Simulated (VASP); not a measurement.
# ScTl3SbBr3 (P4/mmm) in VASP: single point with PBE

Aim: the single point of ScTl3SbBr3 with PBE.

All numbers are computed with VASP 6.6.1; they aren't measurements. Logs are shortened: lines on timing, memory, paths and dates and some standing lists are left out, and cuts for length are marked.

## (1) The cell of the first run

Symmetry: P4/mmm, No. 123, tetragonal system. Conventional cell: a = 4.510 Å, b = 4.510 Å, c = 14.573 Å, α = 90.00°, β = 90.00°, γ = 90.00°. Sc (site symmetry 4/mmm) has 2 Br at 2.72 Å and 4 Sb at 3.19 Å within 3.6 Å. Tl (site symmetry 4mm) has 1 Sb at 3.12 Å and 5 Br at 3.21 to 4.16 Å within 4.2 Å. Tl (site symmetry 4/mmm) has 4 Br at 3.19 Å within 4.2 Å. Within 4.2 Å of Sb (site symmetry 4/mmm) lie 2 Tl at 3.12 Å and 4 Sc at 3.19 Å and 8 Br at 4.19 Å. Within 3.6 Å of Br (site symmetry 4mm) lie 1 Sc at 2.72 Å and 4 Tl at 3.21 Å. Br (site symmetry 4/mmm) has 6 Tl at 3.19 to 4.16 Å within 4.2 Å.

The cell was generated, and may not be a known phase.

## (2) Single point, PBE

The input, INCAR:

```
SYSTEM = ScTl3SbBr3
PREC = Accurate ; ENCUT = 500
EDIFF = 1E-6 ; ISMEAR = 0
SIGMA = 0.15 ; LREAL = .FALSE.
LASPH = .TRUE. ; NELM = 120
ALGO = Normal ; ISIF = 2
LWAVE = .FALSE. ; LCHARG = .FALSE.
GGA = PE ; NBANDS = 48
GGA_COMPAT = .FALSE.
```

The input, KPOINTS:

```
regular mesh
0
G
  3 3 1
  0 0 0
```

The input, POSCAR:

```
ScTl3SbBr3
1.0
    4.5102762549      0.0000000000      0.0000000000
    0.0000000000      4.5102762549      0.0000000000
    0.0000000000      0.0000000000     14.5725224021
Sc Tl Sb Br
1 3 1 3
Direct
    0.0000000000      0.0000000000      0.5000000000
    0.5000000000      0.5000000000      0.7142174192
    0.0000000000      0.0000000000      0.0000000000
    0.5000000000      0.5000000000      0.2857825808
    0.5000000000      0.5000000000      0.5000000000
    0.0000000000      0.0000000000      0.6867087656
    0.5000000000      0.5000000000      0.0000000000
    0.0000000000      0.0000000000      0.3132912344
```

Potentials or basis: VASP PAW PBE potentials, release 64 (Sc_sv, Tl_d, Sb, Br).

On the command line:

```bash
cat potpaw_PBE.64/Sc_sv/POTCAR potpaw_PBE.64/Tl_d/POTCAR potpaw_PBE.64/Sb/POTCAR potpaw_PBE.64/Br/POTCAR > POTCAR
mpirun -np 1 vasp_std > vasp.out
```

OUTCAR:

```text
SYSTEM = ScTl3SbBr3
   PREC = Accurate
   ENCUT = 500
   EDIFF = 1E-6
   ISMEAR = 0
   LREAL = .FALSE.
   LASPH = .TRUE.
   NELM = 120
   ISIF = 2
   GGA = PE

 ion  position               nearest neighbor table
   1  0.000  0.000  0.500-   6 2.72   8 2.72   5 3.19   5 3.19   5 3.19   5 3.19
   2  0.500  0.500  0.714-   5 3.12   6 3.21   6 3.21   6 3.21   6 3.21
   3  0.000  0.000  0.000-   7 3.19   7 3.19   7 3.19   7 3.19
   4  0.500  0.500  0.286-   5 3.12   8 3.21   8 3.21   8 3.21   8 3.21
   5  0.500  0.500  0.500-   2 3.12   4 3.12   1 3.19   1 3.19   1 3.19   1 3.19
   6  0.000  0.000  0.687-   1 2.72   2 3.21   2 3.21   2 3.21   2 3.21
   7  0.500  0.500  0.000-   3 3.19   3 3.19   3 3.19   3 3.19
   8  0.000  0.000  0.313-   1 2.72   4 3.21   4 3.21   4 3.21   4 3.21

  LATTYP: Found a simple tetragonal cell.
 ALAT       =     4.5102762549
 C/A-ratio  =     3.2309600518

  Lattice vectors:

 A1 = (   4.5102762549,   0.0000000000,   0.0000000000)
 A2 = (   0.0000000000,   4.5102762549,   0.0000000000)
 A3 = (   0.0000000000,   0.0000000000,  14.5725224021)

Analysis of symmetry for initial positions (statically):
=====================================================================
 Subroutine PRICEL returns:
 Original cell was already a primitive cell.

 Routine SETGRP: Setting up the symmetry group for a
 simple tetragonal supercell.

 Subroutine GETGRP returns: Found 16 space group operations
 (whereof 16 operations were pure point group operations)
 out of a pool of 16 trial point group operations.

The static configuration has the point symmetry D_4h.

Analysis of symmetry for dynamics (positions and initial velocities):
=====================================================================
 Subroutine PRICEL returns:
 Original cell was already a primitive cell.

 Routine SETGRP: Setting up the symmetry group for a
 simple tetragonal supercell.

 Subroutine GETGRP returns: Found 16 space group operations
 (whereof 16 operations were pure point group operations)
 out of a pool of 16 trial point group operations.

The dynamic configuration has the point symmetry D_4h.

 Subroutine INISYM returns: Found 16 space group operations
 (whereof 16 operations are pure point group operations),
 and found     1 'primitive' translations

----------------------------------------------------------------------------------------

                                     Primitive cell

  volume of cell :     296.4429

  direct lattice vectors                    reciprocal lattice vectors
     4.510276255  0.000000000  0.000000000     0.221715909  0.000000000  0.000000000
     0.000000000  4.510276255  0.000000000     0.000000000  0.221715909  0.000000000
     0.000000000  0.000000000 14.572522402     0.000000000  0.000000000  0.068622300

  length of vectors
     4.510276255  4.510276255 14.572522402     0.221715909  0.221715909  0.068622300

  position of ions in fractional coordinates (direct lattice)
     0.000000000  0.000000000  0.500000000
     0.500000000  0.500000000  0.714217419
     0.000000000  0.000000000  0.000000000
     0.500000000  0.500000000  0.285782581
     0.500000000  0.500000000  0.500000000
     0.000000000  0.000000000  0.686708766
     0.500000000  0.500000000  0.000000000
     0.000000000  0.000000000  0.313291234

  ion indices of the primitive-cell ions
   primitive index   ion index
                 1           1
                 2           2
                 3           3
                 4           4
                 5           5
                 6           6
                 7           7
                 8           8

----------------------------------------------------------------------------------------

 KPOINTS: regular mesh

Automatic generation of k-mesh.
 Grid dimensions read from file:
 generate k-points for:    3    3    1

 Generating k-lattice:

  Cartesian coordinates                     Fractional coordinates (reciprocal lattice)
     0.073905303  0.000000000  0.000000000     0.333333333  0.000000000  0.000000000
     0.000000000  0.073905303  0.000000000     0.000000000  0.333333333  0.000000000
     0.000000000  0.000000000  0.068622300     0.000000000  0.000000000  1.000000000

  Length of vectors
     0.073905303  0.073905303  0.068622300

  Shift w.r.t. Gamma in fractional coordinates (k-lattice)
     0.000000000  0.000000000  0.000000000

 Subroutine IBZKPT returns following result:
 ===========================================

 Found      3 irreducible k-points:

 Following reciprocal coordinates:
            Coordinates               Weight
  0.000000  0.000000  0.000000      1.000000
  0.333333  0.000000  0.000000      4.000000
  0.333333  0.333333  0.000000      4.000000
   k-points           NKPTS =      3   k-points in BZ     NKDIM =      3   number of bands    NBANDS=     48
   number of dos      NEDOS =    301   number of ions     NIONS =      8
   total plane-waves  NPLWV = 139968
   dimension x,y,z NGX =    36 NGY =   36 NGZ =  108
   dimension x,y,z NGXF=    72 NGYF=   72 NGZF=  216
   ions per type =               1   3   1   3
   NGX,Y,Z   is equivalent  to a cutoff of  13.27, 13.27, 12.32 a.u.
   NGXF,Y,Z  is equivalent  to a cutoff of  26.54, 26.54, 24.64 a.u.
 SYSTEM =  ScTl3SbBr3
   PREC   = accura    normal or accurate (medium, high low for compatibility)
   ISTART =      0    job   : 0-new  1-cont  2-samecut
   ICHARG =      2    charge: 1-file 2-atom 10-const
   ISPIN  =      1    spin polarized calculation?
   LNONCOLLINEAR =      F non collinear calculations
   LSORBIT =      F    spin-orbit coupling
   LASPH  =      T    aspherical Exc in radial PAW
   ENCUT  =  500.0 eV  36.75 Ry    6.06 a.u.   8.22  8.22 26.57*2*pi/ulx,y,z
   NELM   =    120;   NELMIN=  2; NELMDL= -5     # of ELM steps
   EDIFF  = 0.1E-05   stopping-criterion for ELM
   LREAL  =      F    real-space projection
   EDIFFG = 0.1E-04   stopping-criterion for IOM
   NSW    =      0    number of steps for IOM
   IBRION =     -1    ionic relax: 0-MD 1-quasi-New 2-CG
   NFREE  =      0    steps in history (QN), initial steepest desc. (CG)
   ISIF   =      2    stress and relaxation
   ISYM   =      2    0-nonsym 1-usesym 2-fastsym
   POTIM  = 0.5000    time-step for ionic-motion
   TEBEG  =    0.0;   TEEND  =   0.0 temperature during run
   PSTRESS=    0.0 pullay stress
   NELECT =      76.0000    total number of electrons
   NUPDOWN=      -1.0000    fix difference up-down
   EMIN   =  10.00;   EMAX   =-10.00  energy-range for DOS
   EFERMI =   0.00;   METHOD = LEGACY
   ISMEAR =     0;   SIGMA  =   0.15  broadening in eV -4-tet -1-fermi 0-gaus
   EFERMI_NEDOS =   21; number of points for ismear=-14 and -15
   IALGO  =     38    algorithm
   IMIX   =      4    mixing-type and parameters
     AMIX     =   0.40;   BMIX     =  1.00
     AMIX_MAG =   1.60;   BMIX_MAG =  1.00
  volume/ion in A,a.u.               =      37.06       250.06
  Fermi-wavevector in a.u.,A,eV,Ry     =   1.039998  1.965311 14.715995  1.081595
  Thomas-Fermi vector in A             =   2.174553
   LORBIT       =      0    0 simple, 1 ext, 2 COOP (PROOUT), +10 PAW based schemes
   GGA     = PE    functional components
   LHFCALC =     F    Hartree Fock is set to
   AEXX    =    0.0000 exact exchange contribution
   IVDW    =     0    specifies the selected vdW correction
   LEPSILON=     F    determine dielectric tensor
   LRPA    =     F    only Hartree local field effects (RPA)
 non-spin polarized calculation
 Gauss-broadening in eV      SIGMA  =   0.15
  energy-cutoff  :      500.00
  volume of cell :      296.44
 maximum number of plane-waves:      7534
 NGX is ok and might be reduce to    36

 number of electron      76.0000008 magnetization

 Free energy of the ion-electron system (eV)
  ---------------------------------------------------
  ext. energy  EPLUGINS =         0.00000000
  ---------------------------------------------------
  free energy    TOTEN  =       -28.20635864 eV

  energy without entropy =      -28.18661709  energy(sigma->0) =      -28.19648787

 E-fermi :   3.2102     XC(G=0):  -7.9999

 val. band max:        3.1037045849   @ k =   0.0000   0.0000   0.0000
 cond. band min:       3.2611286579   @ k =   0.0000   0.0000   0.0000
 fundamental gap:      0.1574240730
 Fermi energy:         3.2101744758

 k-point     1 :       0.0000    0.0000    0.0000
  band No.  band energies     occupation
      1     -47.6994      2.00000
      2     -26.3907      2.00000
      3     -26.2295      2.00000
      4     -26.2295      2.00000
      5     -12.8937      2.00000
      6     -12.8366      2.00000
[... 40 lines left out ...]
     47       7.7054      0.00000
     48       7.7208      0.00000

 k-point     2 :       0.3333    0.0000    0.0000
  band No.  band energies     occupation
      1     -47.6993      2.00000
      2     -26.3904      2.00000
      3     -26.2338      2.00000
      4     -26.2285      2.00000
      5     -12.8190      2.00000
      6     -12.7626      2.00000
[... 40 lines left out ...]
     47       5.8051      0.00000
     48       5.9758      0.00000

 k-point     3 :       0.3333    0.3333    0.0000
  band No.  band energies     occupation
      1     -47.6991      2.00000
      2     -26.3901      2.00000
      3     -26.2331      2.00000
      4     -26.2330      2.00000
      5     -12.7960      2.00000
      6     -12.7410      2.00000
[... 40 lines left out ...]
     47       6.0726      0.00000
     48       6.2270      0.00000

------------------------ aborting loop because EDIFF is reached ----------------------------------------

  FORCE on cell =-STRESS in cart. coord.  units (eV):
  Direction    XX          YY          ZZ          XY          YZ          ZX
  --------------------------------------------------------------------------------------
  -------------------------------------------------------------------------------------
  Total       -0.0904093     -0.0904093      0.8094025      0.0000000      0.0000000      0.0000000
  in kB       -0.4886329     -0.4886329      4.3745573      0.0000000      0.0000000      0.0000000
  external PRESSURE =       1.1324305 kB  Pullay stress =       0.0000000 kB

 VOLUME and BASIS-vectors are now :
 -----------------------------------------------------------------------------
  energy-cutoff  :      500.00
  volume of cell :      296.44
      direct lattice vectors                 reciprocal lattice vectors
     4.510276255  0.000000000  0.000000000     0.221715909  0.000000000  0.000000000
     0.000000000  4.510276255  0.000000000     0.000000000  0.221715909  0.000000000
     0.000000000  0.000000000 14.572522402     0.000000000  0.000000000  0.068622300

 POSITION                                       TOTAL-FORCE (eV/Angst)
 -----------------------------------------------------------------------------------
      0.00000      0.00000      7.28626        -0.000000     -0.000000     -0.000000
      2.25514      2.25514     10.40795         0.000000      0.000000      0.037875
      0.00000      0.00000      0.00000        -0.000000     -0.000000     -0.000000
      2.25514      2.25514      4.16457        -0.000000      0.000000     -0.037875
      2.25514      2.25514      7.28626        -0.000000     -0.000000     -0.000000
      0.00000      0.00000     10.00708        -0.000000     -0.000000     -0.027566
      2.25514      2.25514      0.00000        -0.000000     -0.000000     -0.000000
      0.00000      0.00000      4.56544        -0.000000     -0.000000      0.027566
 -----------------------------------------------------------------------------------
    total drift:                                0.000000      0.000000      0.000000

  FREE ENERGIE OF THE ION-ELECTRON SYSTEM (eV)
  ---------------------------------------------------
  free  energy   TOTEN  =       -28.2063586426 eV

  energy  without entropy=      -28.1866170938  energy(sigma->0) =      -28.19648787
```

Run time: 61 s. Hardware: 1 thread of Intel Xeon 8481C, shared host; peak memory 0.38 GiB.

Results:

```yaml
Free_energy: -28.2064 eV
Pressure: 0.1 GPa
Largest_force: 0.038 eV/Å
Band_gap_on_the_k_mesh: 0.16 eV
```

Forces on the atoms (eV/Å):
```
Sc   0.000  0.000  0.000
Tl   0.000  0.000  0.038
Tl   0.000  0.000  0.000
Tl   0.000  0.000 -0.038
Sb   0.000  0.000  0.000
Br   0.000  0.000 -0.028
Br   0.000  0.000  0.000
Br   0.000  0.000  0.028
```

Stress tensor (GPa, compression positive):
```
-0.05  0.00  0.00
 0.00 -0.05  0.00
 0.00  0.00  0.44
```

Levels at points of the mesh, in eV from the valence-band top:
| k point | band 36 | band 37 | band 38 | band 39 | band 40 | band 41 |
| --- | --- | --- | --- | --- | --- | --- |
| (0.00, 0.00, 0.00) | -0.47 | 0.00 | 0.00 | 0.16 | 0.88 | 1.12 |

Caveat: the k points lie up to 0.46 Å⁻¹ apart; spin-orbit coupling is left out, which moves the levels of the heavy elements.
